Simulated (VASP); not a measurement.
# SnO (P4/nmm) in VASP: single point with r2SCAN

Aim: the single point of SnO with r2SCAN.

All numbers are computed with VASP 6.6.1; they aren't measurements. Logs are shortened: lines on timing, memory, paths and dates and some standing lists are left out, and cuts for length are marked.

## Step 1: The cell of the first run

It takes space group P4/nmm (No. 129, tetragonal). The conventional cell has a = 3.849 Å, b = 3.849 Å, c = 4.894 Å, α = 90.00°, β = 90.00°, γ = 90.00°. Within 3.0 Å of Sn (site symmetry 4mm) lie 4 O at 2.25 Å. Within 3.0 Å of O (site symmetry -4m2) lie 4 Sn at 2.25 Å and 4 O at 2.72 Å.

## Step 2: Single point, r2SCAN

The input, POSCAR:

```
SnO
1.0
    3.8494000000      0.0000000000      0.0000000000
    0.0000000000      3.8494000000      0.0000000000
    0.0000000000      0.0000000000      4.8940000000
Sn O
2 2
Direct
    0.5000000000      0.0000000000      0.2377000000
    0.0000000000      0.5000000000      0.7623000000
    0.0000000000      0.0000000000      0.0000000000
    0.5000000000      0.5000000000      0.0000000000
```

The input, INCAR.step1:

```
SYSTEM = SnO
  PREC = Accurate
  ENCUT = 660
  ISMEAR = -1
  SIGMA = 0.1
  LREAL = .FALSE.
  LASPH = .TRUE.
  NELM = 120
  NBANDS = 28
  GGA = PE
  ALGO = Normal
  EDIFF = 1E-5
  LWAVE = .TRUE.
  LCHARG = .FALSE.
  GGA_COMPAT = .FALSE.
```

The input, INCAR.step2:

```
SYSTEM = SnO
  PREC = Accurate
  ENCUT = 660
  EDIFF = 1E-6
  ISMEAR = -1
  SIGMA = 0.1
  LREAL = .FALSE.
  LASPH = .TRUE.
  NELM = 120
  ALGO = Normal
  ISIF = 2
  LWAVE = .FALSE.
  LCHARG = .FALSE.
  METAGGA = R2SCAN
  LMIXTAU = .TRUE.
  NBANDS = 28
  ISTART = 1
  GGA_COMPAT = .FALSE.
```

The input, KPOINTS:

```
regular mesh
0
G
  3 3 2
  0 0 0
```

Potentials or basis: VASP PAW PBE potentials, release 64 (Sn_d, O).

On the command line:

```bash
$ cat potpaw_PBE.64/Sn_d/POTCAR potpaw_PBE.64/O/POTCAR > POTCAR
$ cp INCAR.step1 INCAR
$ mpirun -np 1 vasp_std > vasp.out
$ cp INCAR.step2 INCAR
$ mpirun -np 1 vasp_std > vasp.out
```

OUTCAR:

```text
SYSTEM = SnO
   PREC = Accurate
   ENCUT = 660
   EDIFF = 1E-6
   ISMEAR = -1
   LREAL = .FALSE.
   LASPH = .TRUE.
   NELM = 120
   ISIF = 2
   METAGGA = R2SCAN
   ISTART = 1

 ion  position               nearest neighbor table
   1  0.500  0.000  0.238-   3 2.25   4 2.25   4 2.25   3 2.25   2 3.58   2 3.58   2 3.58   2 3.58
                             2 3.74   2 3.74   2 3.74   2 3.74
   2  0.000  0.500  0.762-   3 2.25   4 2.25   3 2.25   4 2.25   1 3.58   1 3.58   1 3.58   1 3.58
                             1 3.74   1 3.74   1 3.74   1 3.74
   3  0.000  0.000  0.000-   1 2.25   2 2.25   2 2.25   1 2.25
   4  0.500  0.500  0.000-   1 2.25   2 2.25   1 2.25   2 2.25

  LATTYP: Found a simple tetragonal cell.
 ALAT       =     3.8494000000
 C/A-ratio  =     1.2713669663

  Lattice vectors:

 A1 = (   3.8494000000,   0.0000000000,   0.0000000000)
 A2 = (   0.0000000000,   3.8494000000,   0.0000000000)
 A3 = (   0.0000000000,   0.0000000000,   4.8940000000)

Analysis of symmetry for initial positions (statically):
=====================================================================
 Subroutine PRICEL returns:
 Original cell was already a primitive cell.

 Routine SETGRP: Setting up the symmetry group for a
 simple tetragonal supercell.

 Subroutine GETGRP returns: Found 16 space group operations
 (whereof  8 operations were pure point group operations)
 out of a pool of 16 trial point group operations.

The static configuration has the point symmetry D_2d.
 The point group associated with its full space group is D_4h.

Analysis of symmetry for dynamics (positions and initial velocities):
=====================================================================
 Subroutine PRICEL returns:
 Original cell was already a primitive cell.

 Routine SETGRP: Setting up the symmetry group for a
 simple tetragonal supercell.

 Subroutine GETGRP returns: Found 16 space group operations
 (whereof  8 operations were pure point group operations)
 out of a pool of 16 trial point group operations.

The dynamic configuration has the point symmetry D_2d.
 The point group associated with its full space group is D_4h.

 Subroutine INISYM returns: Found 16 space group operations
 (whereof  8 operations are pure point group operations),
 and found     1 'primitive' translations

----------------------------------------------------------------------------------------

                                     Primitive cell

  volume of cell :      72.5187

  direct lattice vectors                    reciprocal lattice vectors
     3.849400000  0.000000000  0.000000000     0.259780745  0.000000000  0.000000000
     0.000000000  3.849400000  0.000000000     0.000000000  0.259780745  0.000000000
     0.000000000  0.000000000  4.894000000     0.000000000  0.000000000  0.204331835

  length of vectors
     3.849400000  3.849400000  4.894000000     0.259780745  0.259780745  0.204331835

  position of ions in fractional coordinates (direct lattice)
     0.500000000  0.000000000  0.237700000
     0.000000000  0.500000000  0.762300000
     0.000000000  0.000000000  0.000000000
     0.500000000  0.500000000  0.000000000

  ion indices of the primitive-cell ions
   primitive index   ion index
                 1           1
                 2           2
                 3           3
                 4           4

----------------------------------------------------------------------------------------

 KPOINTS: regular mesh

Automatic generation of k-mesh.
 Grid dimensions read from file:
 generate k-points for:    3    3    2

 Generating k-lattice:

  Cartesian coordinates                     Fractional coordinates (reciprocal lattice)
     0.086593582  0.000000000  0.000000000     0.333333333  0.000000000  0.000000000
     0.000000000  0.086593582  0.000000000     0.000000000  0.333333333  0.000000000
     0.000000000  0.000000000  0.102165917     0.000000000  0.000000000  0.500000000

  Length of vectors
     0.086593582  0.086593582  0.102165917

  Shift w.r.t. Gamma in fractional coordinates (k-lattice)
     0.000000000  0.000000000  0.000000000

 Subroutine IBZKPT returns following result:
 ===========================================

 Found      6 irreducible k-points:

 Following reciprocal coordinates:
            Coordinates               Weight
  0.000000  0.000000  0.000000      1.000000
  0.333333  0.000000  0.000000      4.000000
  0.333333  0.333333  0.000000      4.000000
  0.000000  0.000000  0.500000      1.000000
  0.333333  0.000000  0.500000      4.000000
  0.333333  0.333333  0.500000      4.000000
   k-points           NKPTS =      6   k-points in BZ     NKDIM =      6   number of bands    NBANDS=     28
   number of dos      NEDOS =    301   number of ions     NIONS =      4
   total plane-waves  NPLWV =  43008
   dimension x,y,z NGX =    32 NGY =   32 NGZ =   42
   dimension x,y,z NGXF=    64 NGYF=   64 NGZF=   84
   ions per type =               2   2
   NGX,Y,Z   is equivalent  to a cutoff of  13.82, 13.82, 14.27 a.u.
   NGXF,Y,Z  is equivalent  to a cutoff of  27.64, 27.64, 28.53 a.u.
 SYSTEM =  SnO
   PREC   = accura    normal or accurate (medium, high low for compatibility)
   ISTART =      1    job   : 0-new  1-cont  2-samecut
   ICHARG =      0    charge: 1-file 2-atom 10-const
   ISPIN  =      1    spin polarized calculation?
   LNONCOLLINEAR =      F non collinear calculations
   LSORBIT =      F    spin-orbit coupling
   LASPH  =      T    aspherical Exc in radial PAW
   ENCUT  =  660.0 eV  48.51 Ry    6.96 a.u.   8.06  8.06 10.25*2*pi/ulx,y,z
   NELM   =    120;   NELMIN=  2; NELMDL=  0     # of ELM steps
   EDIFF  = 0.1E-05   stopping-criterion for ELM
   LREAL  =      F    real-space projection
[... 7 lines left out ...]
   TEBEG  =    0.0;   TEEND  =   0.0 temperature during run
   PSTRESS=    0.0 pullay stress
   NELECT =      40.0000    total number of electrons
   NUPDOWN=      -1.0000    fix difference up-down
   EMIN   =  10.00;   EMAX   =-10.00  energy-range for DOS
   EFERMI =   0.00;   METHOD = LEGACY
   ISMEAR =    -1;   SIGMA  =   0.10  broadening in eV -4-tet -1-fermi 0-gaus
   EFERMI_NEDOS =   21; number of points for ismear=-14 and -15
   IALGO  =     38    algorithm
   IMIX   =      4    mixing-type and parameters
     AMIX     =   0.40;   BMIX     =  1.00
     AMIX_MAG =   1.60;   BMIX_MAG =  1.00
  volume/ion in A,a.u.               =      18.13       122.35
  Fermi-wavevector in a.u.,A,eV,Ry     =   1.342594  2.537135 24.525312  1.802560
  Thomas-Fermi vector in A             =   2.470736
   LORBIT       =      0    0 simple, 1 ext, 2 COOP (PROOUT), +10 PAW based schemes
   METAGGA = R2SCAN    functional components
   LHFCALC =     F    Hartree Fock is set to
   AEXX    =    0.0000 exact exchange contribution
   IVDW    =     0    specifies the selected vdW correction
   LEPSILON=     F    determine dielectric tensor
   LRPA    =     F    only Hartree local field effects (RPA)
 non-spin polarized calculation
  energy-cutoff  :      660.00
  volume of cell :       72.52
 maximum number of plane-waves:      2806
   NGX = 17   NGY = 17   NGZ = 21

 number of electron      40.0000006 magnetization

 Free energy of the ion-electron system (eV)
  ---------------------------------------------------
  ext. energy  EPLUGINS =         0.00000000
  ---------------------------------------------------
  free energy    TOTEN  =       -66.90899672 eV

  energy without entropy =      -66.90847988  energy(sigma->0) =      -66.90873830

 E-fermi :   7.2003     XC(G=0): -10.7457

 val. band max:        6.6230226424   @ k =   0.0000   0.0000   0.0000
 cond. band min:       7.9175909011   @ k =   0.3333   0.3333   0.0000
 fundamental gap:      1.2945682587
 Fermi energy:         7.2003110049

 k-point     1 :       0.0000    0.0000    0.0000
  band No.  band energies     occupation
      1     -16.1151      2.00000
      2     -15.6388      2.00000
      3     -15.6239      2.00000
      4     -15.6239      2.00000
      5     -15.5905      2.00000
      6     -15.5617      2.00000
[... 20 lines left out ...]
     27      13.6885      0.00000
     28      14.3925      0.00000

 k-point     2 :       0.3333    0.0000    0.0000
  band No.  band energies     occupation
      1     -16.0540      2.00000
      2     -15.8392      2.00000
      3     -15.6087      2.00000
      4     -15.6040      2.00000
      5     -15.5984      2.00000
      6     -15.5945      2.00000
[... 20 lines left out ...]
     27      14.5128      0.00000
     28      17.2673      0.00000

 k-point     3 :       0.3333    0.3333    0.0000
  band No.  band energies     occupation
      1     -16.0461      2.00000
      2     -15.9558      2.00000
      3     -15.6117      2.00000
      4     -15.5999      2.00000
      5     -15.5965      2.00000
      6     -15.5941      2.00000
[... 20 lines left out ...]
     27      14.0683      0.00000
     28      15.1559      0.00000

 k-point     4 :       0.0000    0.0000    0.5000
  band No.  band energies     occupation
      1     -16.0999      2.00000
      2     -15.6542      2.00000
      3     -15.5910      2.00000
      4     -15.5910      2.00000
      5     -15.5743      2.00000
      6     -15.5567      2.00000
[... 20 lines left out ...]
     27      15.0499      0.00000
     28      15.4260      0.00000

 k-point     5 :       0.3333    0.0000    0.5000
  band No.  band energies     occupation
      1     -16.0548      2.00000
      2     -15.8647      2.00000
      3     -15.6211      2.00000
      4     -15.6135      2.00000
      5     -15.6012      2.00000
      6     -15.5901      2.00000
[... 20 lines left out ...]
     27      15.6029      0.00000
     28      17.2782      0.00000

 k-point     6 :       0.3333    0.3333    0.5000
  band No.  band energies     occupation
      1     -16.0331      2.00000
      2     -15.9459      2.00000
      3     -15.6093      2.00000
      4     -15.6024      2.00000
      5     -15.5897      2.00000
      6     -15.5887      2.00000
[... 20 lines left out ...]
     27      16.9262      0.00000
     28      17.2927      0.00000

------------------------ aborting loop because EDIFF is reached ----------------------------------------

  FORCE on cell =-STRESS in cart. coord.  units (eV):
  Direction    XX          YY          ZZ          XY          YZ          ZX
  --------------------------------------------------------------------------------------
  -------------------------------------------------------------------------------------
  Total       -1.2528767     -1.2528767     -1.2402883      0.0000000      0.0000000      0.0000000
  in kB      -27.6801780    -27.6801780    -27.4020585      0.0000000      0.0000000      0.0000000
  external PRESSURE =     -27.5874715 kB  Pullay stress =       0.0000000 kB

 VOLUME and BASIS-vectors are now :
 -----------------------------------------------------------------------------
  energy-cutoff  :      660.00
  volume of cell :       72.52
      direct lattice vectors                 reciprocal lattice vectors
     3.849400000  0.000000000  0.000000000     0.259780745  0.000000000  0.000000000
     0.000000000  3.849400000  0.000000000     0.000000000  0.259780745  0.000000000
     0.000000000  0.000000000  4.894000000     0.000000000  0.000000000  0.204331835

 POSITION                                       TOTAL-FORCE (eV/Angst)
 -----------------------------------------------------------------------------------
      1.92470      0.00000      1.16330        -0.000000      0.000000     -0.406573
      0.00000      1.92470      3.73070         0.000000      0.000000      0.406573
      0.00000      0.00000      0.00000         0.000000     -0.000000     -0.000000
      1.92470      1.92470      0.00000         0.000000      0.000000     -0.000000
 -----------------------------------------------------------------------------------
    total drift:                                0.000000     -0.000000      0.000000

  FREE ENERGIE OF THE ION-ELECTRON SYSTEM (eV)
  ---------------------------------------------------
  free  energy   TOTEN  =       -66.9089967155 eV

  energy  without entropy=      -66.9084798814  energy(sigma->0) =      -66.90873830
```

Wall time 65 s (1 thread of Intel Xeon 8481C, shared host); peak memory 0.22 GiB.

Results:

| Property | Result |
| --- | --- |
| Free energy | -66.9090 eV |
| Pressure | -2.8 GPa |
| Largest force | 0.407 eV/Å |
| Band gap on the k mesh | 1.29 eV (least direct gap 2.37 eV) |

Forces on the atoms (eV/Å):
```
Sn   0.000  0.000 -0.407
Sn   0.000  0.000  0.407
O    0.000  0.000  0.000
O    0.000  0.000  0.000
```

Levels at points of the mesh, in eV from the valence-band top:
| k point | band 16 | band 17 | band 18 | band 19 | band 20 | band 21 | band 22 | band 23 | band 24 | band 25 |
| --- | --- | --- | --- | --- | --- | --- | --- | --- | --- | --- |
| (0.00, 0.00, 0.00) | -6.35 | -3.62 | -3.32 | -3.32 | 0.00 | 2.37 | 4.67 | 4.87 | 4.87 | 6.06 |
| (0.00, 0.00, 0.50) | -3.68 | -3.33 | -3.33 | -3.16 | -2.32 | 2.04 | 3.20 | 3.20 | 3.81 | 8.42 |

Caveat: the k points lie up to 0.64 Å⁻¹ apart; the PAW data sets were made with another functional, which shifts forces and pressure a little; spin-orbit coupling is left out, which moves the levels of the heavy elements. r2SCAN opens gaps a little over a GGA but as a rule still falls short of measured ones.
